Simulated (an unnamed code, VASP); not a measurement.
Ta2N: VASP beside the unnamed code

File INCAR:

```
SYSTEM = Ta2N
ALGO = Normal
EDIFF = 1E-6
ENCUT = 520
ISIF = 2
ISMEAR = 0
LASPH = .TRUE.
LCHARG = .TRUE.
LELF = .TRUE.
LREAL = .FALSE.
LVHAR = .TRUE.
LWAVE = .FALSE.
NBANDS = 50
NELM = 100
PREC = Accurate
SIGMA = 0.15
```

File KPOINTS:

```
k-points
0
G
  9 9 8
  0 0 0
```

Contents of POSCAR:

```
Ta2N
1.0
    5.3004953848      0.0000000000      0.0000000000
   -2.6502476924      4.5903636559      0.0000000000
    0.0000000000      0.0000000000      4.7524241620
Ta N
6 3
Direct
    0.6788818548      0.6788818548      0.7526041962
    0.0000000000      0.3211181452      0.7526041962
    0.3211181452      0.0000000000      0.7526041962
    0.3211181452      0.3211181452      0.2473958038
    0.0000000000      0.6788818548      0.2473958038
    0.6788818548      0.0000000000      0.2473958038
    0.6666666667      0.3333333333      0.5000000000
    0.3333333333      0.6666666667      0.5000000000
    0.0000000000      0.0000000000      0.0000000000
```

Input for the unnamed code:

```yaml
crystal:
  lattice:
    - [5.3004953848, 0.0, 0.0]
    - [-2.6502476924, 4.5903636559, 0.0]
    - [0.0, 0.0, 4.752424162]
  atoms:
    - { symbol: Ta, position: [0.6788818548, 0.6788818548, 0.7526041962] }
    - { symbol: Ta, position: [0.0, 0.3211181452, 0.7526041962] }
    - { symbol: Ta, position: [0.3211181452, 0.0, 0.7526041962] }
    - { symbol: Ta, position: [0.3211181452, 0.3211181452, 0.2473958038] }
    - { symbol: Ta, position: [0.0, 0.6788818548, 0.2473958038] }
    - { symbol: Ta, position: [0.6788818548, 0.0, 0.2473958038] }
    - { symbol: "N", position: [0.6666666667, 0.3333333333, 0.5] }
    - { symbol: "N", position: [0.3333333333, 0.6666666667, 0.5] }
    - { symbol: "N", position: [0.0, 0.0, 0.0] }
basis:
  ecutwfc: 520.0
kpoints:
  mp_grid: { grid: [9, 9, 8] }
hamiltonian:
  xc: lda
  pseudopotentials: { kind: paw, paw: { folder: soft_1 } }
scf:
  occupations: { method: gaussian, width: 0.15 }
output:
  forces: true
  stress: true
  eigenvalues: true
```

Alike in both runs: task single point; functional LDA; k mesh 9 × 9 × 8; occupations gaussian, width 0.15 eV; no spin polarisation.

```csv
,VASP,unnamed code
version,VASP 6.6.1,unnamed code
potentials or method,"VASP PAW LDA potentials, release 64 (Ta_pv, N), cutoff 520 eV","scalar-relativistic, plane waves, PAW"
valence electrons in the cell,81,93
```

```tsv
	VASP	unnamed code	unnamed code less VASP
gap on the k mesh at the Fermi level (eV)	none	none	-
pressure (GPa)	3.6	2.0	-1.62
traceless stress, the component that is largest in VASP (GPa)	7.58	7.57	-0.007
rms of the force components (eV/Å)	0.892	0.882	-0.0094
```

LDA's correlation is that of Perdew and Zunger in VASP and of Perdew and Wang (1992) in the unnamed code. Atom by atom the forces differ by 0.011 eV/Å (rms over components). A gap of «none» marks a metal or a gap that the smearing closes. VASP's potentials hold 81 valence electrons a cell and the unnamed code's 93, so a difference there can come from the potentials and not from the codes.

Spin-orbit coupling is off throughout.

Time and hardware:

|  | VASP | unnamed code |
| --- | --- | --- |
| wall time | not given | 7.5 s |
| run on | 1 core | 4 threads |
| processor | AMD EPYC 9R45 (Zen 5) | AMD EPYC 7R43 (Zen 3) |
| launch command | `mpirun -np 1 vasp_std > vasp.out` | `dft run input.yaml --threads 4 --pin off --max-ram 8192MiB --backend cpu --events-out ev --progress --plain --runs-dir out` |

Each run was timed once on a shared host, so it is rough. A run may also have computed things that aren't shown. The unnamed code was a development build. These times show the scale of the cost.
